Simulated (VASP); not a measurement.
Wanted: the native input for a VASP 6.6.1 run.

| Item | Value |
| --- | --- |
| Task | single point |
| Functional | PBE |
| Potentials or basis | VASP PAW PBE potentials, release 64 (Si, Ge_d) |
| Cutoff | 520 eV |
| k mesh | 12 × 12 × 4 |
| Occupations | fermi-dirac, width 0.02 eV |
| Spin | no spin polarisation |
| Dipole correction | no |
| Further INCAR settings | ALGO = Normal; EDIFF = 1e-07; NBANDS = 31 |

The structure of Si2Ge lies in POSCAR:

```
Si2Ge
1.0
    3.8989921695      0.0000000000      0.0000000000
   -1.9494960847      3.3766262679      0.0000000000
    0.0000000000      0.0000000000      9.5421657084
Si Ge
4 2
Direct
    0.6666666667      0.3333333333      0.5401940173
    0.3333333333      0.6666666667      0.2131019904
    0.3333333333      0.6666666667      0.4598059827
    0.6666666667      0.3333333333      0.7868980096
    0.0000000000      0.0000000000      0.8713401613
    0.0000000000      0.0000000000      0.1286598387
```

These files were run (other wordings do the same):

INCAR

```
PREC = Accurate
ENCUT = 520
EDIFF = 1E-7
ISMEAR = -1
SIGMA = 0.02
LREAL = F
LASPH = T
NELM = 100
ALGO = Normal
ISIF = 2
LWAVE = F
LCHARG = F
GGA = PE
NBANDS = 31
```

KPOINTS

```
Automatic mesh
0
Gamma
  12 12 4
```

Potentials or basis: VASP PAW PBE potentials, release 64 (Si, Ge_d).

Command:

```bash
$ cat potpaw_PBE.64/Si/POTCAR potpaw_PBE.64/Ge_d/POTCAR > POTCAR
$ mpirun -np 1 vasp_std > vasp.out
```

Results of the run:

```yaml
Pressure: 1.9 GPa
Largest_force: 0.083 eV/Å
Band_gap_on_the_k_mesh: 0.58 eV (least direct gap 1.25 eV)
```

It took 2.4 min on 1 thread of AMD EPYC 9R45 96-Core Processor (Zen 5), on a shared host, peak memory 0.35 GiB.
